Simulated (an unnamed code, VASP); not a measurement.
Rh: VASP beside the unnamed code

```
Rh
1.0
     0.00000    1.81922    1.81922
     1.81922    0.00000    1.81922
     1.81922    1.81922    0.00000
Rh
1
Cartesian
  0.0000 0.0000 0.0000
```

Change from the starting cell: strain -0.050 along x and y, -0.050 along z, atoms carried along.

Alike in both runs: task single point; functional PBE; k mesh 26 × 26 × 26; occupations gaussian, width 0.15 eV; no spin polarisation.

|  | VASP | unnamed code |
| --- | --- | --- |
| version | VASP 6.6.1 | unnamed code |
| potentials or method | VASP PAW PBE potentials, release 64 (Rh_pv) | scalar-relativistic, plane waves, PAW |
| plane-wave cutoff (eV) | 520 | 420 |
| valence electrons in the cell | 15 | 17 |

|  | VASP | unnamed code | unnamed code less VASP |
| --- | --- | --- | --- |
| gap on the k mesh at the Fermi level (eV) | none | none | - |
| pressure (GPa) | 58.7 | 58.8 | +0.04 |

A gap of «none» marks a metal or a gap that the smearing closes. Both programs put the cell under a high pressure, so it lies far from rest at this level. With one functional, cell and mesh, what is left measures potentials, basis and numerics. VASP's potentials hold 15 valence electrons a cell and the unnamed code's 17, so a difference there can come from the potentials and not from the codes.

Time and hardware:

|  | VASP | unnamed code |
| --- | --- | --- |
| wall time | not given | 3.3 s |
| run on | 1 core | 2 threads |
| processor | Intel Xeon 8259CL | Intel Xeon at 2.7 GHz |
| launch command | `mpirun -np 1 vasp_std > vasp.out` | `dft run input.yaml --threads 2 --pin off --max-ram 5120MiB --backend cpu --events-out ev --progress --plain --runs-dir out` |

Each run was timed once on a host shared with other jobs, which can slow it. A run may also have computed things that aren't shown. The unnamed code was a development build.
